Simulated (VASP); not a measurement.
Input of a VASP 6.6.1 run:

The input INCAR:

```
SYSTEM = Ge
PREC     = Accurate       ! precision mode
ENCUT    = 500            ! plane-wave cutoff, eV
EDIFF    = 1E-6           ! SCF threshold, eV
ISMEAR   = 0              ! smearing method
SIGMA    = 0.1            ! smearing width, eV
LREAL    = .False.        ! projectors in reciprocal space
LASPH    = .True.         ! aspherical terms in the spheres
NELM     = 120            ! most SCF steps
ALGO     = Normal         ! electronic algorithm
ISIF     = 2              ! what is computed and relaxed
LWAVE    = .False.        ! write WAVECAR
LCHARG   = .False.        ! write CHGCAR
GGA      = PE             ! functional
NBANDS   = 21             ! bands
GGA_COMPAT= .False.
```

Contents of KPOINTS:

```
Automatic mesh
0
Gamma
  10 10 10
  0 0 0
```

Contents of POSCAR:

```
Ge
1.0
   -0.0160950485      2.8680441975      2.8885624036
    2.8680441975     -0.0160950485      2.8885624036
    2.8519491490      2.8519491490      0.0000000000
Ge
2
Direct
   -0.0007489232     -0.0007489232      0.0007489232
    0.2507489232      0.2507489232      0.2492510768
```

Potentials or basis: VASP PAW PBE potentials, release 64 (Ge_d).

Run with:

```bash
$ cat potpaw_PBE.64/Ge_d/POTCAR > POTCAR
$ mpirun -np 1 vasp_std > vasp.out
```

Task: Predict the band gap on the k mesh.

Result: 0.01 eV (least direct gap 0.09 eV).

Task: Predict the pressure.

Result: 0.3 GPa.

Stress tensor (GPa, compression positive):
```
 0.44  0.59  0.00
 0.59  0.44  0.00
 0.00  0.00 -0.05
```

Caveat: the cell differs from its parent crystal (strained cell); the smearing spreads over this small gap. A k mesh can miss the band edges.

Timing: the PBE single point behind this (2 atoms in its input) took 1.8 min (wall time) on one MPI rank of Intel Xeon (Emerald Rapids). The host was shared with other jobs, which can slow a run.
